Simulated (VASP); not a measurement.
Set up this calculation in VASP 6.6.1, as the native input.

* Task: single point
* Functional: PBE
* Potentials or basis: VASP PAW PBE potentials, release 64 (Al, Ni)
* Cutoff: 520 eV
* k mesh: 16 × 16 × 16
* Occupations: gaussian, width 0.15 eV
* Spin: no spin polarisation
* Dipole correction: no
* Further INCAR settings: ALGO = Fast; EDIFF = 1e-07; NBANDS = 14

The structure of AlNi lies in POSCAR:

```
AlNi
1.0
    1.9405291957     -1.9404970834      0.0000000000
    1.9405291957      1.9404970834      0.0000000000
    0.0000000000      0.0000000000      3.1325000000
Al Ni
1 1
Direct
    0.0000000000      0.0000000000      0.0000000000
    0.5000000000      0.5000000000      0.5000000000
```

These files were run (other wordings do the same):

INCAR

```
SYSTEM = AlNi
PREC     = Accurate       ! precision mode
ENCUT    = 520            ! plane-wave cutoff, eV
EDIFF    = 1E-7           ! SCF threshold, eV
ISMEAR   = 0              ! smearing method
SIGMA    = 0.15           ! smearing width, eV
LREAL    = .FALSE.        ! projectors in reciprocal space
LASPH    = .TRUE.         ! aspherical terms in the spheres
NELM     = 100            ! most SCF steps
ALGO     = Fast           ! electronic algorithm
ISIF     = 2              ! what is computed and relaxed
LWAVE    = .FALSE.        ! write WAVECAR
LCHARG   = .FALSE.        ! write CHGCAR
GGA      = PE             ! functional
NBANDS   = 14             ! bands
```

KPOINTS

```
regular mesh
0
G
  16 16 16
  0 0 0
```

Potentials or basis: VASP PAW PBE potentials, release 64 (Al, Ni).

Command:

```bash
$ cat potpaw_PBE.64/Al/POTCAR potpaw_PBE.64/Ni/POTCAR > POTCAR
$ mpirun -np 1 vasp_std > vasp.out
```

Results of the run:

```yaml
Pressure: 5.0 GPa
Band_gap_on_the_k_mesh: zero (an odd number of electrons rules out a gap without spin polarisation)
```

Caveat: the stress differs along the axes, from 1 to 7 GPa.

It took 83 s on 1 thread of Intel(R) Xeon(R) 6975P-C (Granite Rapids), with other jobs on the host, peak memory 0.31 GiB.
